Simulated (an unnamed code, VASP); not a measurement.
## Two plane-wave programs on MoSeS

```
S Mo Se
1.0
     3.22749    0.00000    0.00000
    -1.61375    2.79509    0.00000
     0.00000    0.00000   24.32000
S Mo Se
1 1 1
Direct
  0.33333 0.66667 0.55828
  0.66667 0.33333 0.62011
  0.33333 0.66667 0.68892
```

Alike in both runs: task single point; functional LDA; k mesh 12 × 12 × 1; occupations gaussian, width 0.04 eV; no spin polarisation.

|  | VASP | unnamed code |
| --- | --- | --- |
| version | VASP 6.6.1 | unnamed code |
| potentials or method | VASP PAW LDA potentials, release 64 (S, Mo_sv, Se), cutoff 400 eV | scalar-relativistic, plane waves, PAW |
| valence electrons in the cell | 26 | 36 |

|  | VASP | unnamed code | unnamed code less VASP |
| --- | --- | --- | --- |
| gap on the k mesh at the Fermi level (eV) | 1.52 | 1.51 | -0.007 |
| least direct gap on the mesh (eV) | 1.60 | 1.59 | -0.004 |
| rms of the force components (eV/Å) | 0.034 | 0.008 | -0.0260 |

LDA's correlation is that of Perdew and Zunger in VASP and of Perdew and Wang (1992) in the unnamed code. Atom by atom the forces differ by 0.033 eV/Å (rms over components). VASP's potentials hold 26 valence electrons a cell and the unnamed code's 36, so a difference there can come from the potentials and not from the codes. The unnamed code's warnings: xc potential rough in thin density.

Time and hardware:

|  | VASP | unnamed code |
| --- | --- | --- |
| wall time | not given | 3.5 s |
| run on | 1 core | 2 threads |
| processor | AMD EPYC 7R13 | Intel Xeon 6975P-C (Granite Rapids) |
| launch command | `mpirun -np 1 vasp_std > vasp.out` | `dft run input.yaml --threads 2 --pin off --max-ram 5120MiB --backend cpu --events-out ev --progress --plain --runs-dir out` |

Each time is that of a single run on a shared host, so it is rough. A time includes anything else that the run computed. The unnamed code was a development build.
